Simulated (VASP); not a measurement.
The system is CoO.

```
Co O
1.0
     0.00000    2.17448    2.17448
     2.17448    0.00000    2.17448
     2.17448    2.17448    0.00000
Co O
1 1
Cartesian
  0.0000 0.0000 0.0000
  1.0872 1.0872 1.0872
```

```yaml
Program: VASP 6.6.1
Task: relaxation of cell and atoms
Functional: PBEsol
Potentials_or_basis: VASP PAW PBE potentials, release 64 (Co, O)
Cutoff: 600 eV
k_mesh: 16 × 16 × 16
Occupations: gaussian, width 0.1 eV
Spin: no spin polarisation
```

At the start: pressure -7.2 GPa; volume 10.28 Å³/atom.

Problem. Where does the relaxation end?

Solution. Over 3 steps the energy falls by 8.6 meV/atom and the volume is 9.92 Å³/atom (-3.6 %); space group F-43m (No. 216, to 0.05 Å).

The path:
```csv
step,energy change (eV),largest force (eV/Å),pressure (GPa),volume (Å³)
1,0.0000,0.0000,-7.15,20.56
2,-0.0039,0.0000,7.23,19.23
3,-0.0171,0.0000,-0.01,19.83
```

Final structure:
```
Co O
1.0
     0.00000    2.14837    2.14837
     2.14837    0.00000    2.14837
     2.14837    2.14837    0.00000
Co O
1 1
Direct
  0.00000 0.00000 0.00000
  0.25000 0.25000 0.25000
```

Caveat: the PAW data sets were made with another functional, which shifts forces and pressure a little; an odd number of electrons without spin polarisation forces a metal; a magnetic or distorted state may lie lower; the run has no spin polarisation.

Timing: the PBEsol cell relaxation behind this (2 atoms in its input) needed 87 s of wall time on one MPI rank of Intel Xeon 6975P-C. Command: `mpirun -np 1 vasp_std > vasp.out`. The host was shared with other jobs.
